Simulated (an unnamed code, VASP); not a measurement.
## CuI in VASP and in the unnamed code

Contents of POSCAR:

```
CuI
1.0
    0.0000000000      3.0120290197      3.0120290197
    2.9099212359      0.0000000000      3.0120290197
    2.9099212359      3.0120290197      0.0000000000
Cu I
1 1
Direct
    0.0000000000      0.0000000000      0.0000000000
    0.2500000000      0.2500000000      0.2500000000
```

Contents of INCAR.step1:

```
SYSTEM = CuI
PREC = Accurate
ENCUT = 520
EDIFF = 1E-5
ISMEAR = 0
SIGMA = 0.01
LREAL = .False.
LASPH = .True.
NELM = 60
ALGO = Normal
ISIF = 2
LWAVE = .True.
LCHARG = .False.
NBANDS = 16
GGA = PE
KPAR = 2
```

File INCAR.step2:

```
SYSTEM = CuI
PREC = Accurate
ENCUT = 520
EDIFF = 1E-6
ISMEAR = 0
SIGMA = 0.01
LREAL = .False.
LASPH = .True.
NELM = 60
ALGO = Normal
ISIF = 2
LWAVE = .False.
LCHARG = .False.
GGA = PE
LHFCALC = .True.
HFSCREEN = 0.2079
PRECFOCK = Normal
NBANDS = 16
ISTART = 1
KPAR = 2
```

File KPOINTS:

```
Automatic mesh
0
Gamma
  6 6 6
  0 0 0
```

Input for the unnamed code:

```yaml
crystal:
  lattice:
    - [0.0, 3.0120290197, 3.0120290197]
    - [2.9099212359, 0.0, 3.0120290197]
    - [2.9099212359, 3.0120290197, 0.0]
  atoms:
    - { symbol: Cu, position: [0.0, 0.0, 0.0] }
    - { symbol: I, position: [0.25, 0.25, 0.25] }
kpoints:
  mp_grid: { grid: [6, 6, 6] }
  band_path:
    path:
      - [0.0, 0.0, 0.0]
      - [-0.5, -0.5, 0.0]
      - [-0.375, -0.375, 0.25]
      - [-0.375, 0.0, 0.375]
      - [0.0, 0.0, 0.5]
      - [-0.5, -0.25, 0.25]
    npoints: 1
hamiltonian:
  xc: hse06
scf:
  occupations: { method: fixed }
  n_extra_bands: 4
output:
  forces: true
  stress: true
  eigenvalues: true
```

Change from the starting cell: uniaxial_x strain -3.4%.

Alike in both runs: task single point; functional HSE06; k mesh 6 × 6 × 6; no spin polarisation.

```csv
,VASP,unnamed code
version,VASP 6.6.1,unnamed code
potentials or method,"VASP PAW PBE potentials, release 64 (Cu, I)","plane waves, PAW"
plane-wave cutoff (eV),520,420
occupations,"gaussian, width 0.01 eV",fixed
valence electrons in the cell,18,36
```

```tsv
	VASP	unnamed code	unnamed code less VASP
gap on the k mesh at the Fermi level (eV)	2.65	2.70	+0.052
pressure (GPa)	2.8	3.0	+0.25
traceless stress, the component that is largest in VASP (GPa)	0.34	0.34	-0.002
```

VASP's potentials hold 18 valence electrons a cell and the unnamed code's 36, so a difference there can come from the potentials and not from the codes. The unnamed code's warnings: stress exchange threshold loose, stress scf threshold loose.

Neither program's run includes spin-orbit coupling.

How long it took:

- unnamed code: 127 s of wall time on 4 threads (processor not recorded), started by `dft run input.yaml --threads 4 --pin off --max-ram 3686MiB --backend cpu --events-out ev --progress --plain --runs-dir out`.

Each time is that of a single run on a shared host, so it is rough. A time includes anything else that the run computed. The unnamed code was a development build. These times show the scale of the cost.
